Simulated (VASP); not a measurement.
# RuAu (Cmmm) in VASP: single point with PBE

Aim: the single point of RuAu with PBE.

Program: VASP 6.6.1. These are calculated values, not measurements. Logs are shortened: lines on timing, memory, paths and dates and some standing lists are left out, and cuts for length are marked.

### Step 1. The cell of the first run

It takes space group Cmmm (No. 65, orthorhombic). The conventional cell has a = 4.386 Å, b = 4.565 Å, c = 3.165 Å, α = 90.00°, β = 90.00°, γ = 90.00°. Within 3.6 Å of Ru (site symmetry mmm) lie 8 Au at 2.70 to 2.78 Å and 6 Ru at 3.16 to 3.17 Å. Within 3.6 Å of Au (site symmetry mmm) lie 8 Ru at 2.70 to 2.78 Å and 6 Au at 3.16 to 3.17 Å.

### Step 2. Single point, PBE

The input, INCAR:

```
SYSTEM = RuAu
PREC     = Accurate       ! precision mode
ENCUT    = 500            ! plane-wave cutoff, eV
EDIFF    = 1E-6           ! SCF threshold, eV
ISMEAR   = -1             ! smearing method
SIGMA    = 0.05           ! smearing width, eV
LREAL    = .False.        ! projectors in reciprocal space
LASPH    = .True.         ! aspherical terms in the spheres
NELM     = 120            ! most SCF steps
ALGO     = Normal         ! electronic algorithm
ISIF     = 2              ! what is computed and relaxed
LWAVE    = .False.        ! write WAVECAR
LCHARG   = .False.        ! write CHGCAR
GGA      = PE             ! functional
NBANDS   = 20             ! bands
GGA_COMPAT= .False.
```

The input, KPOINTS:

```
regular mesh
0
Gamma
  7 7 7
  0 0 0
```

The input, POSCAR:

```
RuAu
1.0
    3.1648100000      0.0632962000      0.0000000000
    0.0632962000      3.1648100000      0.0000000000
    0.0000000000      0.0000000000      3.1648100000
Ru Au
1 1
Direct
    0.0000000000      0.0000000000      0.0000000000
    0.5000000000      0.5000000000      0.5000000000
```

Potentials or basis: VASP PAW PBE potentials, release 64 (Ru_pv, Au).

The run is started by

```
$ cat potpaw_PBE.64/Ru_pv/POTCAR potpaw_PBE.64/Au/POTCAR > POTCAR
$ mpirun -np 1 vasp_std > vasp.out
```

OUTCAR:

```text
SYSTEM = RuAu
   PREC = Accurate
   ENCUT = 500
   EDIFF = 1E-6
   ISMEAR = -1
   LREAL = .False.
   LASPH = .True.
   NELM = 120
   ISIF = 2
   GGA = PE

 ion  position               nearest neighbor table
   1  0.000  0.000  0.000-   2 2.70   2 2.70   2 2.70   2 2.70   2 2.78   2 2.78   2 2.78   2 2.78

   2  0.500  0.500  0.500-   1 2.70   1 2.70   1 2.70   1 2.70   1 2.78   1 2.78   1 2.78   1 2.78

  LATTYP: Found a base centered orthorhombic cell.
 ALAT       =     4.3862028798
 B/A-ratio  =     1.0408163265
 C/A-ratio  =     0.7215375318

  Lattice vectors:

 A1 = (  -0.0632962000,  -3.1648100000,   0.0000000000)
 A2 = (   3.1648100000,   0.0632962000,   0.0000000000)
 A3 = (   0.0000000000,   0.0000000000,   3.1648100000)

Analysis of symmetry for initial positions (statically):
=====================================================================
 Subroutine PRICEL returns:
 Original cell was already a primitive cell.

 Routine SETGRP: Setting up the symmetry group for a
 base centered orthorhombic supercell.

 Subroutine GETGRP returns: Found  8 space group operations
 (whereof  8 operations were pure point group operations)
 out of a pool of  8 trial point group operations.

The static configuration has the point symmetry D_2h.

Analysis of symmetry for dynamics (positions and initial velocities):
=====================================================================
 Subroutine PRICEL returns:
 Original cell was already a primitive cell.

 Routine SETGRP: Setting up the symmetry group for a
 base centered orthorhombic supercell.

 Subroutine GETGRP returns: Found  8 space group operations
 (whereof  8 operations were pure point group operations)
 out of a pool of  8 trial point group operations.

The dynamic configuration has the point symmetry D_2h.

 Subroutine INISYM returns: Found  8 space group operations
 (whereof  8 operations are pure point group operations),
 and found     1 'primitive' translations

----------------------------------------------------------------------------------------

                                     Primitive cell

  volume of cell :      31.6861

  direct lattice vectors                    reciprocal lattice vectors
     3.164810000  0.063296200  0.000000000     0.316101175 -0.006322024  0.000000000
     0.063296200  3.164810000  0.000000000    -0.006322024  0.316101175  0.000000000
     0.000000000  0.000000000  3.164810000     0.000000000  0.000000000  0.315974735

  length of vectors
     3.165442899  3.165442899  3.164810000     0.316164389  0.316164389  0.315974735

  position of ions in fractional coordinates (direct lattice)
     0.000000000  0.000000000  0.000000000
     0.500000000  0.500000000  0.500000000

  ion indices of the primitive-cell ions
   primitive index   ion index
                 1           1
                 2           2

----------------------------------------------------------------------------------------

 KPOINTS: regular mesh

Automatic generation of k-mesh.
 Grid dimensions read from file:
 generate k-points for:    7    7    7

 Generating k-lattice:

  Cartesian coordinates                     Fractional coordinates (reciprocal lattice)
     0.045157311 -0.000903146  0.000000000     0.142857143 -0.000000000  0.000000000
    -0.000903146  0.045157311  0.000000000    -0.000000000  0.142857143  0.000000000
     0.000000000  0.000000000  0.045139248     0.000000000  0.000000000  0.142857143

  Length of vectors
     0.045166341  0.045166341  0.045139248

  Shift w.r.t. Gamma in fractional coordinates (k-lattice)
     0.000000000  0.000000000  0.000000000

 Subroutine IBZKPT returns following result:
 ===========================================

 Found     64 irreducible k-points:

 Following reciprocal coordinates:
            Coordinates               Weight
  0.000000  0.000000  0.000000      1.000000
  0.142857  0.000000  0.000000      4.000000
  0.285714  0.000000  0.000000      4.000000
  0.428571  0.000000  0.000000      4.000000
  0.142857  0.142857  0.000000      2.000000
  0.285714  0.142857  0.000000      4.000000
[... 16 lines left out ...]
  0.428571  0.142857  0.142857      8.000000
 -0.428571  0.142857  0.142857      8.000000
 [... further k-points ...]
   k-points           NKPTS =     64   k-points in BZ     NKDIM =     64   number of bands    NBANDS=     20
   number of dos      NEDOS =    301   number of ions     NIONS =      2
   total plane-waves  NPLWV =  13824
   dimension x,y,z NGX =    24 NGY =   24 NGZ =   24
   dimension x,y,z NGXF=    48 NGYF=   48 NGZF=   48
   ions per type =               1   1
   NGX,Y,Z   is equivalent  to a cutoff of  12.60, 12.60, 12.61 a.u.
   NGXF,Y,Z  is equivalent  to a cutoff of  25.21, 25.21, 25.21 a.u.
 SYSTEM =  RuAu
   PREC   = accura    normal or accurate (medium, high low for compatibility)
   ISTART =      0    job   : 0-new  1-cont  2-samecut
   ICHARG =      2    charge: 1-file 2-atom 10-const
   ISPIN  =      1    spin polarized calculation?
   LNONCOLLINEAR =      F non collinear calculations
   LSORBIT =      F    spin-orbit coupling
   LASPH  =      T    aspherical Exc in radial PAW
   ENCUT  =  500.0 eV  36.75 Ry    6.06 a.u.   5.77  5.77  5.77*2*pi/ulx,y,z
   NELM   =    120;   NELMIN=  2; NELMDL= -5     # of ELM steps
   EDIFF  = 0.1E-05   stopping-criterion for ELM
   LREAL  =      F    real-space projection
   EDIFFG = 0.1E-04   stopping-criterion for IOM
   NSW    =      0    number of steps for IOM
   IBRION =     -1    ionic relax: 0-MD 1-quasi-New 2-CG
   NFREE  =      0    steps in history (QN), initial steepest desc. (CG)
   ISIF   =      2    stress and relaxation
   ISYM   =      2    0-nonsym 1-usesym 2-fastsym
   POTIM  = 0.5000    time-step for ionic-motion
   TEBEG  =    0.0;   TEEND  =   0.0 temperature during run
   PSTRESS=    0.0 pullay stress
   NELECT =      25.0000    total number of electrons
   NUPDOWN=      -1.0000    fix difference up-down
   EMIN   =  10.00;   EMAX   =-10.00  energy-range for DOS
   EFERMI =   0.00;   METHOD = LEGACY
   ISMEAR =    -1;   SIGMA  =   0.05  broadening in eV -4-tet -1-fermi 0-gaus
   EFERMI_NEDOS =   21; number of points for ismear=-14 and -15
   IALGO  =     38    algorithm
   IMIX   =      4    mixing-type and parameters
     AMIX     =   0.40;   BMIX     =  1.00
     AMIX_MAG =   1.60;   BMIX_MAG =  1.00
  volume/ion in A,a.u.               =      15.84       106.91
  Fermi-wavevector in a.u.,A,eV,Ry     =   1.512743  2.858669 31.135449  2.288391
  Thomas-Fermi vector in A             =   2.622627
   LORBIT       =      0    0 simple, 1 ext, 2 COOP (PROOUT), +10 PAW based schemes
   GGA     = PE    functional components
   LHFCALC =     F    Hartree Fock is set to
   AEXX    =    0.0000 exact exchange contribution
   IVDW    =     0    specifies the selected vdW correction
   LEPSILON=     F    determine dielectric tensor
   LRPA    =     F    only Hartree local field effects (RPA)
 non-spin polarized calculation
  energy-cutoff  :      500.00
  volume of cell :       31.69
 maximum number of plane-waves:       816
   NGX = 11   NGY = 11   NGZ = 11

 number of electron      24.9999995 magnetization

 Free energy of the ion-electron system (eV)
  ---------------------------------------------------
  ext. energy  EPLUGINS =         0.00000000
  ---------------------------------------------------
  free energy    TOTEN  =       -11.20596212 eV

  energy without entropy =      -11.17842500  energy(sigma->0) =      -11.19219356

 E-fermi :  10.2461     XC(G=0): -13.1722

 val. band max:       10.2439372278   @ k =  -0.1429   0.1429   0.4286
 cond. band min:      10.2492294865   @ k =   0.4286   0.0000   0.1429
 fundamental gap:      0.0052922587
 Fermi energy:        10.2461239023

 k-point     1 :       0.0000    0.0000    0.0000
  band No.  band energies     occupation
      1     -32.1759      2.00000
      2     -32.1586      2.00000
      3     -32.1453      2.00000
      4       1.4632      2.00000
      5       3.8277      2.00000
      6       3.8417      2.00000
[... 12 lines left out ...]
     19      24.7018      0.00000
     20      26.9361      0.00000

 k-point     2 :       0.1429    0.0000    0.0000
  band No.  band energies     occupation
      1     -32.1888      2.00000
      2     -32.1575      2.00000
      3     -32.1517      2.00000
      4       1.8553      2.00000
      5       3.9890      2.00000
      6       4.0917      2.00000
[... 12 lines left out ...]
     19      25.6206      0.00000
     20      26.9903      0.00000

 k-point     3 :       0.2857    0.0000    0.0000
  band No.  band energies     occupation
      1     -32.2298      2.00000
      2     -32.1550      2.00000
      3     -32.1541      2.00000
      4       2.8972      2.00000
      5       4.4143      2.00000
      6       4.7501      2.00000
[... 12 lines left out ...]
     19      25.2156      0.00000
     20      26.8449      0.00000

 k-point     4 :       0.4286    0.0000    0.0000
  band No.  band energies     occupation
      1     -32.2652      2.00000
      2     -32.1532      2.00000
      3     -32.1530      2.00000
      4       3.9560      2.00000
      5       4.8845      2.00000
      6       5.6185      2.00000
[... 12 lines left out ...]
     19      24.8604      0.00000
     20      25.9972      0.00000

 k-point     5 :       0.1429    0.1429    0.0000
  band No.  band energies     occupation
      1     -32.1925      2.00000
      2     -32.1659      2.00000
      3     -32.1561      2.00000
      4       2.1793      2.00000
      5       4.1217      2.00000
      6       4.3133      2.00000
[... 12 lines left out ...]
     19      26.4603      0.00000
     20      26.6592      0.00000
[... 353 lines left out ...]
      6       4.4361      2.00000
[... 12 lines left out ...]
     19      26.8160      0.00000
     20      27.2549      0.00000

 k-point    22 :       0.2857    0.1429    0.1429
  band No.  band energies     occupation
      1     -32.2254      2.00000
      2     -32.1727      2.00000
      3     -32.1711      2.00000
      4       3.3791      2.00000
      5       4.6849      2.00000
      6       4.9751      2.00000
[... 12 lines left out ...]
     19      25.3046      0.00000
     20      25.9514      0.00000

 k-point    23 :       0.4286    0.1429    0.1429
  band No.  band energies     occupation
      1     -32.2596      2.00000
      2     -32.1705      2.00000
      3     -32.1694      2.00000
      4       4.1772      2.00000
      5       4.8974      2.00000
      6       5.0312      2.00000
[... 12 lines left out ...]
     19      23.0614      0.00000
     20      24.5139      0.00000

 k-point    24 :      -0.4286    0.1429    0.1429
  band No.  band energies     occupation
      1     -32.2603      2.00000
      2     -32.1705      2.00000
      3     -32.1694      2.00000
      4       4.2590      2.00000
      5       4.9245      2.00000
      6       5.0715      2.00000
[... 12 lines left out ...]
     19      23.4444      0.00000
     20      24.9110      0.00000

 [... further k-points ...]

------------------------ aborting loop because EDIFF is reached ----------------------------------------

  FORCE on cell =-STRESS in cart. coord.  units (eV):
  Direction    XX          YY          ZZ          XY          YZ          ZX
  --------------------------------------------------------------------------------------
  -------------------------------------------------------------------------------------
  Total        0.0517072      0.0517072      0.1001358     -1.2479670      0.0000000      0.0000000
  in kB        2.6145241      2.6145241      5.0632661    -63.1022017      0.0000000      0.0000000
  external PRESSURE =       3.4307715 kB  Pullay stress =       0.0000000 kB

 VOLUME and BASIS-vectors are now :
 -----------------------------------------------------------------------------
  energy-cutoff  :      500.00
  volume of cell :       31.69
      direct lattice vectors                 reciprocal lattice vectors
     3.164810000  0.063296200  0.000000000     0.316101175 -0.006322024  0.000000000
     0.063296200  3.164810000  0.000000000    -0.006322024  0.316101175  0.000000000
     0.000000000  0.000000000  3.164810000     0.000000000  0.000000000  0.315974735

 POSITION                                       TOTAL-FORCE (eV/Angst)
 -----------------------------------------------------------------------------------
      0.00000      0.00000      0.00000         0.000000      0.000000      0.000000
      1.61405      1.61405      1.58241        -0.000000     -0.000000      0.000000
 -----------------------------------------------------------------------------------
    total drift:                                0.000000      0.000000     -0.000000

  FREE ENERGIE OF THE ION-ELECTRON SYSTEM (eV)
  ---------------------------------------------------
  free  energy   TOTEN  =       -11.2059621214 eV

  energy  without entropy=      -11.1784249972  energy(sigma->0) =      -11.19219356
```

Wall time 22 s (1 thread of Intel Xeon 8481C, shared host); peak memory 0.17 GiB.

What came out:

| Property | Result |
| --- | --- |
| Free energy | -11.2060 eV |
| Pressure | 0.3 GPa |
| Band gap on the k mesh | zero (an odd number of electrons rules out a gap without spin polarisation) |

Caveat: spin-orbit coupling is left out, which moves the levels of the heavy elements.
